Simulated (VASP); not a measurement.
Set up this calculation in VASP 6.6.1, as the native input.

```
Task                   : relaxation of cell and atoms
Functional             : PBE
Potentials or basis    : VASP PAW PBE potentials, release 64 (Rh_pv)
Cutoff                 : 600 eV
k mesh                 : 24 × 24 × 24
Occupations            : gaussian, width 0.1 eV
Spin                   : no spin polarisation
Dipole correction      : no
Further INCAR settings : ALGO = Normal; EDIFF = 1e-06; IBRION = 2; EDIFFG = -0.01; NSW = 100; ISIF = 3
```

The structure of Rh lies in POSCAR:

```
Rh
1.0
    0.0000000000      1.9186386323      1.9186386323
    1.9186386323      0.0000000000      1.9186386323
    1.9186386323      1.9186386323      0.0000000000
Rh
1
Direct
    0.0000000000      0.0000000000      0.0000000000
```

One way to write it, as run:

INCAR

```
SYSTEM = Rh
ALGO     = Normal         ! electronic algorithm
EDIFF    = 1E-6           ! SCF threshold, eV
EDIFFG   = -0.01          ! ionic threshold
ENCUT    = 600            ! plane-wave cutoff, eV
GGA      = PE             ! functional
IBRION   = 2              ! ionic algorithm
ISIF     = 3              ! what is computed and relaxed
ISMEAR   = 0              ! smearing method
LASPH    = .TRUE.         ! aspherical terms in the spheres
LCHARG   = .FALSE.        ! write CHGCAR
LREAL    = .FALSE.        ! projectors in reciprocal space
LWAVE    = .FALSE.        ! write WAVECAR
NELM     = 80             ! most SCF steps
NSW      = 100            ! ionic steps
PREC     = Accurate       ! precision mode
SIGMA    = 0.1            ! smearing width, eV
```

KPOINTS

```
k-points
0
G
  24 24 24
  0 0 0
```

Potentials or basis: VASP PAW PBE potentials, release 64 (Rh_pv).

Command:

```console
$ cat potpaw_PBE.64/Rh_pv/POTCAR > POTCAR
$ mpirun -np 1 vasp_std > vasp.out
```

It gave:

The relaxed volume is 14.04 Å³/atom. The relaxed cell is a = 2.708 Å, b = 2.708 Å, c = 2.708 Å, α = 60.00°, β = 60.00°, γ = 60.00°, the space group after relaxing (to 0.1 Å) is Fm-3m (No. 225) and the energy gained by relaxing is 0.4 meV/atom. The ionic steps are 3. The pressure after relaxing is 0.0 GPa and the band gap on the k mesh is zero (an odd number of electrons rules out a gap without spin polarisation).

Wall time 42 s on 1 thread of Intel(R) Xeon(R) 6975P-C (Granite Rapids), on a shared host, peak memory 0.21 GiB.
